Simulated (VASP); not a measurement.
Set up this calculation in VASP 6.6.1, as the native input.

| Quantity | Value |
| --- | --- |
| Task | single point |
| Functional | LDA |
| Potentials or basis | VASP PAW LDA potentials, release 64 (Cr_pv, Br) |
| Cutoff | 500 eV |
| k mesh | 5 × 5 × 5 |
| Occupations | gaussian, width 0.05 eV |
| Spin | collinear spin, ferromagnetic start |
| Starting moments | [4.0, 0.0, 0.0] μB |
| Hubbard terms | Cr d U = 7.0 eV |
| Dipole correction | no |
| Further INCAR settings | ALGO = Normal; EDIFF = 1e-06; NBANDS = 24 |

The structure of CrBr2 lies in POSCAR:

```
CrBr2
1.0
    0.0000000000      3.3075303600      3.3075303600
    3.3075303600      0.0000000000      3.3075303600
    3.3075303600      3.3075303600      0.0000000000
Cr Br
1 2
Direct
    0.0000000000      0.0000000000      0.0000000000
    0.2500000000      0.2500000000      0.2500000000
    0.7500000000      0.7500000000      0.7500000000
```

One way to write it, as run:

INCAR

```
SYSTEM = CrBr2
PREC = Accurate ; ENCUT = 500
EDIFF = 1E-6 ; ISMEAR = 0
SIGMA = 0.05 ; LREAL = .FALSE.
LASPH = .TRUE. ; NELM = 200
ALGO = Normal ; ISIF = 2
LWAVE = .FALSE. ; LCHARG = .FALSE.
ISPIN = 2 ; MAGMOM = 4 0 0
LORBIT = 11 ; LMAXMIX = 4
LDAU = .TRUE. ; LDAUTYPE = 2
LDAUL = 2 -1 ; LDAUU = 7 0
LDAUJ = 0 0 ; LDAUPRINT = 1
GGA = CA ; NBANDS = 24
GGA_COMPAT = .FALSE.
```

KPOINTS

```
Automatic mesh
0
G
  5 5 5
  0 0 0
```

Potentials or basis: VASP PAW LDA potentials, release 64 (Cr_pv, Br).

Launch:

```bash
$ cat potpaw_LDA.64/Cr_pv/POTCAR potpaw_LDA.64/Br/POTCAR > POTCAR
$ mpirun -np 1 vasp_std > vasp.out
```

It gave:

```
Pressure                                              : -0.4 GPa
Band gap on the k mesh                                : zero (filled and empty bands overlap)
Net moment                                            : 4.00 μB per cell
Site moments                                          : Cr +4.16; Br -0.20 μB
Valence electrons inside the program's atomic spheres : Cr 10.49; Br 4.85
```

Caveat: an empty level that is flat over the whole mesh can mark a ghost state of the potentials, or a narrow d or f band.

It took 41 s on 1 thread of Intel Xeon 8481C, with other jobs on the host, peak memory 0.19 GiB.
